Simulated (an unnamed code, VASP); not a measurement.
**Two plane-wave programs on PtS2**

```
S Pt
1.0
     3.49153    0.00000    0.00000
    -1.74576    3.02375    0.00000
     0.00000    0.00000   24.30000
S Pt
2 1
Direct
  0.33333 0.66667 0.58046
  0.66667 0.33333 0.68251
  0.00000 0.00000 0.63111
```

Alike in both runs: task single point; functional PBEsol; dispersion D4; k mesh 12 × 12 × 1; occupations gaussian, width 0.04 eV; no spin polarisation.

|  | VASP | unnamed code |
| --- | --- | --- |
| version | VASP 6.6.1 | unnamed code |
| potentials or method | VASP PAW PBE potentials, release 64 (S, Pt), cutoff 400 eV | scalar-relativistic, plane waves, PAW |
| valence electrons in the cell | 22 | 30 |

|  | VASP | unnamed code | unnamed code less VASP |
| --- | --- | --- | --- |
| gap on the k mesh at the Fermi level (eV) | 1.85 | 1.84 | -0.009 |
| least direct gap on the mesh (eV) | 2.02 | 2.01 | -0.010 |
| rms of the force components (eV/Å) | 0.070 | 0.070 | -0.0002 |

VASP's potentials were made for PBE, not for PBEsol, and the unnamed code warns of the same on its side. VASP's potentials hold 22 valence electrons a cell and the unnamed code's 30, so a difference there can come from the potentials and not from the codes.

Neither program's run includes spin-orbit coupling.

Time and hardware:

|  | VASP | unnamed code |
| --- | --- | --- |
| wall time | not given | 6.2 s |
| run on | 1 core | 2 threads |
| processor | Intel Xeon Platinum 8375C (Ice Lake) | Arm Neoverse V2 |
| launch command | `mpirun -np 1 vasp_std > vasp.out` | `dft run input.yaml --threads 2 --pin off --max-ram 5120MiB --backend cpu --events-out ev --progress --plain --runs-dir out` |

Each time is that of a single run on a host shared with other jobs, which can slow it. A run may also have computed things that aren't shown. The unnamed code was a development build.
